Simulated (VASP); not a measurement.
Set up this calculation in VASP 6.6.1, as the native input.

```yaml
Task: single point
Functional: PBE
Dispersion: D3(BJ)
Potentials_or_basis: VASP PAW PBE potentials, release 64 (Sn_d, Se)
Cutoff: 400 eV
k_mesh: 12 × 12 × 1
Occupations: gaussian, width 0.1 eV
Spin: no spin polarisation
Dipole_correction: yes
Further_INCAR_settings: ALGO = Normal; EDIFF = 1e-06; NBANDS = 20; NELMDL = -8
```

The structure of SnSe2 lies in POSCAR:

```
SnSe2
1.0
    3.8280973756      0.0000000000      0.0000000000
   -1.9140486878      3.2502250739      0.0000000000
    0.0000000000      0.0000000000     32.0000000000
Sn Se
1 2
Direct
   -0.0007230805     -0.0014461610      0.5000000000
    0.3336948736      0.6673897472      0.5537348193
    0.3336948736      0.6673897472      0.4462651807
```

This cell differs from its parent crystal: strain along x +0.020, then relaxed in part.

One way to write it, as run:

INCAR

```
SYSTEM = SnSe2
PREC = Accurate ; ENCUT = 400
EDIFF = 1E-6 ; ISMEAR = 0
SIGMA = 0.1 ; LREAL = .FALSE.
LASPH = .TRUE. ; NELM = 120
ALGO = Normal ; ISIF = 2
LWAVE = .FALSE. ; LCHARG = .FALSE.
LDIPOL = .TRUE. ; IDIPOL = 3
DIPOL = 0.5 0.5 0.500 ; GGA = PE
IVDW = 12 ; NBANDS = 20
GGA_COMPAT = .FALSE. ; NELMDL = -8
```

KPOINTS

```
regular mesh
0
G
  12 12 1
  0 0 0
```

Potentials or basis: VASP PAW PBE potentials, release 64 (Sn_d, Se).

Run with:

```bash
$ cat potpaw_PBE.64/Sn_d/POTCAR potpaw_PBE.64/Se/POTCAR > POTCAR
$ mpirun -np 1 vasp_std > vasp.out
```

Results of the run:

```
Largest force              : 0.014 eV/Å
Band gap on the k mesh     : zero (bands 13 and 14 overlap by 0.07 eV)
Dispersion energy per atom : -0.249 eV
```

Caveat: the cell differs from its parent crystal (strain along x +0.020, then relaxed in part); spin-orbit coupling is left out, which moves the levels of the heavy elements.

Run time: 4.8 min on 1 thread of AMD EPYC 9R45 96-Core Processor (Zen 5), with other jobs on the host, peak memory 0.5 GiB.
